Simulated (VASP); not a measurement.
# SiC (P1) in VASP: single point with PBEsol

Aim: the single point of SiC with PBEsol.

All numbers are computed with VASP 6.6.1; they aren't measurements. Logs are shortened: lines on timing, memory, paths and dates and some standing lists are left out, and cuts for length are marked.

## 1. The cell of the first run

The typed cell holds 96 atoms: a = 9.234 Å, b = 10.663 Å, c = 10.076 Å, α = 90.00°, β = 90.00°, γ = 90.00°.

## 2. Single point, PBEsol

The input, INCAR:

```
SYSTEM = SiC
ALGO = Normal ; EDIFF = 1E-6
ENCUT = 600 ; GGA = PS
GGA_COMPAT = .FALSE. ; ISIF = 2
ISMEAR = -1 ; LASPH = .TRUE.
LCHARG = .FALSE. ; LREAL = Auto
LWAVE = .FALSE. ; NBANDS = 246
NELM = 120 ; PREC = Accurate
SIGMA = 0.05
```

The input, KPOINTS:

```
k-points
0
G
  1 1 1
  0 0 0
```

The input, POSCAR:

```
SiC
1.0
    9.2342040000      0.0000000000      0.0000000000
    0.0000000000     10.6627400000      0.0000000000
    0.0000000000      0.0000000000     10.0759470000
Si C
48 48
Direct
    0.9895690000      0.9790750000      0.4898550000
    0.3287730000      0.0084590000      0.5098620000
    0.1621570000      0.2467590000      0.5168260000
    0.0147780000      0.4964030000      0.4992860000
    0.6791500000      0.9682020000      0.4902910000
    0.4914280000      0.2710860000      0.5171610000
    0.3550250000      0.5076580000      0.4975550000
    0.1480690000      0.7543260000      0.5089320000
    0.8228570000      0.2643860000      0.5016550000
    0.6781430000      0.5151420000      0.5198900000
    0.5126640000      0.7694000000      0.5053450000
    0.8508080000      0.7191090000      0.5151620000
    0.0184260000      0.1921090000      0.2539700000
    0.3245030000      0.1722170000      0.2423370000
    0.1775920000      0.4088290000      0.2488730000
    0.0097790000      0.6538700000      0.2627350000
    0.6662150000      0.1662710000      0.2633560000
    0.5206960000      0.4233070000      0.2367790000
    0.3432040000      0.6634080000      0.2529870000
    0.1650410000      0.9161210000      0.2463880000
    0.8427240000      0.4100260000      0.2385710000
    0.6858400000      0.6826470000      0.2574210000
    0.5105750000      0.9009040000      0.2375280000
    0.8384710000      0.9055850000      0.2315330000
    0.1690470000      0.0678760000      0.7557730000
    0.0031460000      0.3361690000      0.7343180000
    0.4880090000      0.0975240000      0.7540100000
    0.3344400000      0.3311710000      0.7591350000
    0.1636450000      0.5899720000      0.7587070000
    0.0045450000      0.8573330000      0.7682730000
    0.8302740000      0.0758310000      0.7699340000
    0.6739070000      0.3269830000      0.7328880000
    0.4905470000      0.6045840000      0.7388490000
    0.3324040000      0.8404270000      0.7709620000
    0.8017100000      0.5910380000      0.7431050000
    0.6897080000      0.8405200000      0.7636790000
    0.0207090000      0.9975730000      0.9915410000
    0.3227440000      0.9981350000      0.0197920000
    0.1671350000      0.2616120000      0.0155030000
    0.9997500000      0.4970530000      0.9955090000
    0.6564580000      0.9889160000      0.9828030000
    0.5038550000      0.2506770000      0.9810710000
    0.3563120000      0.4860610000      0.0015010000
    0.1931390000      0.7509950000      0.9922710000
    0.8471890000      0.2297730000      0.0005080000
    0.6583150000      0.5184260000      0.0050570000
    0.5087040000      0.7427170000      0.9957530000
    0.8234500000      0.7511410000      0.9966460000
    0.9948130000      0.0089170000      0.2048190000
    0.3261640000      0.0097560000      0.1848170000
    0.1723820000      0.2538560000      0.1974480000
    0.0125980000      0.5001840000      0.1734120000
    0.6656720000      0.9869810000      0.1914410000
    0.5029460000      0.2418570000      0.2087730000
    0.3453550000      0.4959490000      0.1873080000
    0.1571760000      0.7539400000      0.1794310000
    0.8057930000      0.2564150000      0.1906950000
    0.6554690000      0.5014680000      0.1995510000
    0.5208510000      0.7450710000      0.1909990000
    0.8521750000      0.7530180000      0.1799460000
    0.0207980000      0.0070670000      0.6839800000
    0.3006930000      0.9981040000      0.6776800000
    0.1621640000      0.2582760000      0.6967160000
    0.0221750000      0.5111920000      0.6667570000
    0.6579620000      0.0065960000      0.6768620000
    0.5117600000      0.2508710000      0.6820990000
    0.3166720000      0.4978240000      0.6795690000
    0.1871650000      0.7492430000      0.6908660000
    0.8288560000      0.2384040000      0.7036980000
    0.6780790000      0.5109300000      0.7125180000
    0.4963640000      0.7519180000      0.7173140000
    0.8212300000      0.7280910000      0.6867730000
    0.0188770000      0.1694700000      0.4263290000
    0.3425410000      0.1453860000      0.4474040000
    0.1600720000      0.4086930000      0.4409680000
    0.0047470000      0.6709980000      0.4308360000
    0.6552000000      0.1700020000      0.4323240000
    0.5000500000      0.4078300000      0.4594470000
    0.3294390000      0.6870790000      0.4577920000
    0.1434110000      0.9180850000      0.4400970000
    0.8193240000      0.4090600000      0.4260610000
    0.6773370000      0.6614080000      0.4775240000
    0.4941110000      0.9221490000      0.4624400000
    0.8101730000      0.9147260000      0.4325710000
    0.1559710000      0.0786130000      0.9412760000
    0.0050430000      0.3555580000      0.9220420000
    0.5086250000      0.0790470000      0.9193370000
    0.3382910000      0.3214130000      0.9544990000
    0.1511400000      0.5667860000      0.9372330000
    0.9875260000      0.8319450000      0.9473760000
    0.8509880000      0.1050200000      0.9277100000
    0.6547000000      0.3262980000      0.9433600000
    0.4935220000      0.5960460000      0.9323890000
    0.3230170000      0.8211370000      0.9581700000
    0.8205090000      0.5600360000      0.9497860000
    0.6430980000      0.8419520000      0.9622490000
```

Potentials or basis: VASP PAW PBE potentials, release 64 (Si, C).

On the command line:

```
cat potpaw_PBE.64/Si/POTCAR potpaw_PBE.64/C/POTCAR > POTCAR
mpirun -np 1 vasp_gam > vasp.out
```

OUTCAR:

```text
SYSTEM = SiC
   EDIFF = 1E-6
   ENCUT = 600
   GGA = PS
   ISIF = 2
   ISMEAR = -1
   LASPH = .TRUE.
   LREAL = Auto
   NELM = 120
   PREC = Accurate

 ion  position               nearest neighbor table
   1  0.990  0.979  0.490-  80 1.64  84 1.88  61 2.00  73 2.15   8 2.81   5 2.87  20 3.02  24 3.06
                            12 3.06  30 3.09
   2  0.329  0.008  0.510-  74 1.59  62 1.71  83 1.85  80 2.09  25 2.95   3 2.97  27 3.02  11 3.06

   3  0.162  0.247  0.517-  73 1.81  63 1.82  75 1.89  74 2.11  26 2.80   2 2.97   4 2.99  13 3.02
                            28 3.05   6 3.05  25 3.07   9 3.14
   4  0.015  0.496  0.499-  64 1.70  75 1.74  76 1.99  81 2.16  12 2.82  16 2.92  26 2.92   3 2.99
                             8 3.01   9 3.04  15 3.08  29 3.12  10 3.12   7 3.14
   5  0.679  0.968  0.490-  84 1.46  83 1.80  65 1.93  77 2.24  11 2.62   1 2.87  24 3.07  23 3.07
                            36 3.07  12 3.10  17 3.11
   6  0.491  0.271  0.517-  78 1.57  66 1.69  77 2.04  74 2.04  32 2.81   7 2.83  28 2.91  27 3.02
                             3 3.05   9 3.07  10 3.12
   7  0.355  0.508  0.498-  78 1.75  67 1.87  79 1.97  75 2.16   6 2.83  33 2.92  19 2.97  10 2.99
                             4 3.14  11 3.15
   8  0.148  0.754  0.509-  76 1.78  68 1.87  80 1.88  79 1.89  12 2.77   1 2.81  16 2.99   4 3.01
                            29 3.07  30 3.13
   9  0.823  0.264  0.502-  81 1.72  77 1.97  69 2.06  73 2.21  32 2.79  26 2.98  17 2.99  10 2.99
[... 125 lines left out ...]
  95  0.821  0.560  0.950-  46 1.66  40 1.84  48 2.09  35 2.12
  96  0.643  0.842  0.962-  41 1.59  47 1.67  48 1.96  36 2.05

  LATTYP: Found a simple orthorhombic cell.
 ALAT       =     9.2342040000
 B/A-ratio  =     1.0911549063
 C/A-ratio  =     1.1547005026

  Lattice vectors:

 A1 = (  -9.2342040000,   0.0000000000,   0.0000000000)
 A2 = (   0.0000000000,   0.0000000000,  10.0759470000)
 A3 = (   0.0000000000,  10.6627400000,   0.0000000000)

Analysis of symmetry for initial positions (statically):
=====================================================================
 Subroutine PRICEL returns:
 Original cell was already a primitive cell.

 Routine SETGRP: Setting up the symmetry group for a
 simple orthorhombic supercell.

 Subroutine GETGRP returns: Found  1 space group operations
 (whereof  1 operations were pure point group operations)
 out of a pool of  8 trial point group operations.

The static configuration has the point symmetry C_1 .

Analysis of symmetry for dynamics (positions and initial velocities):
=====================================================================
 Subroutine PRICEL returns:
 Original cell was already a primitive cell.

 Routine SETGRP: Setting up the symmetry group for a
 simple orthorhombic supercell.
[... 256 lines left out ...]
   TEBEG  =    0.0;   TEEND  =   0.0 temperature during run
   PSTRESS=    0.0 pullay stress
   NELECT =     384.0000    total number of electrons
   NUPDOWN=      -1.0000    fix difference up-down
   EMIN   =  10.00;   EMAX   =-10.00  energy-range for DOS
   EFERMI =   0.00;   METHOD = LEGACY
   ISMEAR =    -1;   SIGMA  =   0.05  broadening in eV -4-tet -1-fermi 0-gaus
   EFERMI_NEDOS =   21; number of points for ismear=-14 and -15
   IALGO  =     38    algorithm
   IMIX   =      4    mixing-type and parameters
     AMIX     =   0.40;   BMIX     =  1.00
     AMIX_MAG =   1.60;   BMIX_MAG =  1.00
  volume/ion in A,a.u.               =      10.33        69.74
  Fermi-wavevector in a.u.,A,eV,Ry     =   1.193073  2.254582 19.366863  1.423424
  Thomas-Fermi vector in A             =   2.329097
   LORBIT       =      0    0 simple, 1 ext, 2 COOP (PROOUT), +10 PAW based schemes
   GGA     = PS    functional components
   LHFCALC =     F    Hartree Fock is set to
   AEXX    =    0.0000 exact exchange contribution
   IVDW    =     0    specifies the selected vdW correction
   LEPSILON=     F    determine dielectric tensor
   LRPA    =     F    only Hartree local field effects (RPA)
 non-spin polarized calculation
  energy-cutoff  :      600.00
  volume of cell :      992.10
 maximum number of plane-waves:     16592
 NGX is ok and might be reduce to    80

 number of electron     383.9999997 magnetization

 Free energy of the ion-electron system (eV)
  ---------------------------------------------------
  ext. energy  EPLUGINS =         0.00000000
  ---------------------------------------------------
  free energy    TOTEN  =      -699.14931029 eV

  energy without entropy =     -699.13979925  energy(sigma->0) =     -699.14455477

 E-fermi :   9.2770     XC(G=0): -11.4939

 val. band max:        9.0369114930   @ k =   0.0000   0.0000   0.0000
 cond. band min:       9.5168905758   @ k =   0.0000   0.0000   0.0000
 fundamental gap:      0.4799790828
 Fermi energy:         9.2769603262

 k-point     1 :       0.0000    0.0000    0.0000
  band No.  band energies     occupation
      1      -7.8783      2.00000
      2      -7.1685      2.00000
      3      -7.0417      2.00000
      4      -6.7508      2.00000
      5      -6.5672      2.00000
      6      -6.3520      2.00000
[... 196 lines left out ...]
    203      11.0641      0.00000
    204      11.2229      0.00000
 [bands above 204 left out]

------------------------ aborting loop because EDIFF is reached ----------------------------------------

  FORCE on cell =-STRESS in cart. coord.  units (eV):
  Direction    XX          YY          ZZ          XY          YZ          ZX
  --------------------------------------------------------------------------------------
  -------------------------------------------------------------------------------------
  Total      117.5144091    120.7448301     64.8505107     33.2253979      1.1467109    -25.1618492
  in kB      189.7787339    194.9956704    104.7296915     53.6570281      1.8518694    -40.6348798
  external PRESSURE =     163.1680319 kB  Pullay stress =       0.0000000 kB

 VOLUME and BASIS-vectors are now :
 -----------------------------------------------------------------------------
  energy-cutoff  :      600.00
  volume of cell :      992.10
      direct lattice vectors                 reciprocal lattice vectors
     9.234204000  0.000000000  0.000000000     0.108293037  0.000000000  0.000000000
     0.000000000 10.662740000  0.000000000     0.000000000  0.093784524  0.000000000
     0.000000000  0.000000000 10.075947000     0.000000000  0.000000000  0.099246254

 POSITION                                       TOTAL-FORCE (eV/Angst)
 -----------------------------------------------------------------------------------
      9.13788     10.43962      4.93575        -3.568545      5.814967      1.378872
      3.03596      0.09020      5.13734        -1.306539     -6.494360     -0.961547
      1.49739      2.63113      5.20751         1.926438     -0.823140     -2.231894
      0.13646      5.29302      5.03078        -2.649684      0.150513     -2.436582
      6.27141     10.32369      4.94015       -13.987380     11.676005      7.347977
      4.53795      2.89052      5.21089         0.258110    -11.121363     -3.748008
[... 88 lines left out ...]
      7.57675      5.97152      9.56999         3.680413      5.677351     -2.907232
      5.93850      8.97752      9.69557         6.026065     -6.005147     -4.681822
 -----------------------------------------------------------------------------------
    total drift:                                0.027754      0.011634     -0.002565

  FREE ENERGIE OF THE ION-ELECTRON SYSTEM (eV)
  ---------------------------------------------------
  free  energy   TOTEN  =      -699.1493102910 eV

  energy  without entropy=     -699.1397992528  energy(sigma->0) =     -699.14455477
```

It took 9.6 min on 1 thread of Oxide Virtual Turin-like, shared host; peak memory 1 GiB.

Results:

| Item | Value |
| --- | --- |
| Free energy | -699.1493 eV |
| Pressure | 16.3 GPa |
| Largest force | 21.426 eV/Å |

Forces in eV/Å, atoms in the order of the input:
```
Si   -3.569   5.815   1.379
Si   -1.307  -6.494  -0.962
Si    1.926  -0.823  -2.232
Si   -2.650   0.151  -2.437
Si  -13.987  11.676   7.348
Si    0.258 -11.121  -3.748
Si   -4.357   0.519   1.134
Si    4.306   1.337   0.182
Si    0.515  -5.885   0.028
Si   -1.502  -9.007  -0.285
Si   -2.329  -4.639   3.026
Si   -1.952   4.321  -1.137
Si   -6.940  -5.113   0.920
Si    5.015  -1.848   4.270
Si   -0.262   4.100   1.894
Si    0.107   2.025  -6.037
Si   -1.321  -2.292  -1.869
Si   -8.760  -7.517   4.917
Si   -0.908   1.206   0.484
Si   -1.479   0.622   1.370
Si   -1.909   2.690   1.152
Si    0.039  -3.520   0.618
Si   -2.223   4.228   2.693
Si   -0.421   4.525   2.919
Si   -1.731   7.012   2.414
Si   -2.144   1.783   1.993
Si    0.508  -3.054  -5.197
Si   -0.495   1.397  -1.257
Si    0.825  -1.165  -1.525
Si    0.732  -4.027  -2.300
Si    0.142   0.250  -8.257
Si   -0.723   2.601   5.018
Si   -0.483  -9.346   2.469
Si    0.408  -0.499  -2.566
Si   15.257   0.111   8.658
Si   -4.236  -0.236  -2.157
Si   -8.183  -2.084   5.560
Si    1.035  -0.003  -5.755
Si   -1.562  -0.810  -3.318
Si   -2.878   2.143   1.668
Si    2.050   8.873   4.636
Si   -0.198  -3.932   4.679
Si   -3.246   2.383   0.126
Si  -17.470 -10.815   6.075
Si   -2.924  13.707   5.236
Si   -2.933  -4.990   1.324
Si   -4.693   0.821   3.277
Si    0.348  -2.171   1.395
C     1.594   0.419  -3.235
C     1.107  -2.132   3.700
C     0.809   0.972  -4.134
C    -0.551  -1.685   3.447
C     1.144   2.249  -2.054
C    -1.553   1.936  -3.491
C    -0.370   0.171   0.338
C     2.700  -1.493   0.875
C     5.650  -1.623  -2.981
C    10.372   6.911  -3.385
C    -2.968  -1.678  -1.218
C    -0.845  -3.685   0.784
C    -7.592  -2.128  -0.992
C     7.701  -1.889   3.409
C     2.763  -3.217   0.246
C    -4.342  -1.281   3.897
C     1.829  -1.492   2.518
C    -3.017   0.487   4.096
C     3.416   0.681   2.171
C    -3.385   1.154   1.469
C     2.714   2.084  -3.619
C   -14.263 -10.637  -6.501
C     2.057   8.656  -3.233
C     2.910  10.208   0.617
C    -3.182  -0.659   3.856
C    -1.205  10.056  -2.626
C     3.682   0.225  -2.362
C     0.171  -2.574   2.500
C     1.951   0.122   5.013
C     2.060   9.587  -4.535
C     2.025  -2.382  -2.558
C     6.191  -2.919  -1.935
C     1.740   5.031   1.327
C    -2.318   6.262  -5.791
C     0.444   0.607  -3.591
C    15.745  -8.446  -5.963
C     7.546   3.718  -1.338
C     0.132  -6.939   1.288
C    -2.740   0.104   4.672
C    -1.181   1.252  -2.600
C     6.051   4.104  -0.573
C     1.985   0.891  -1.392
C    -0.069 -12.914   1.208
C     4.726   2.945  -2.082
C     0.391  -4.126  -0.609
C    14.573  10.489  -4.868
C     3.680   5.677  -2.907
C     6.026  -6.005  -4.682
```

Stress tensor (GPa, compression positive):
```
18.98  5.37 -4.06
 5.37 19.50  0.19
-4.06  0.19 10.47
```

Caveat: the k points lie up to 0.68 Å⁻¹ apart; the PAW data sets were made with another functional, which shifts forces and pressure a little.
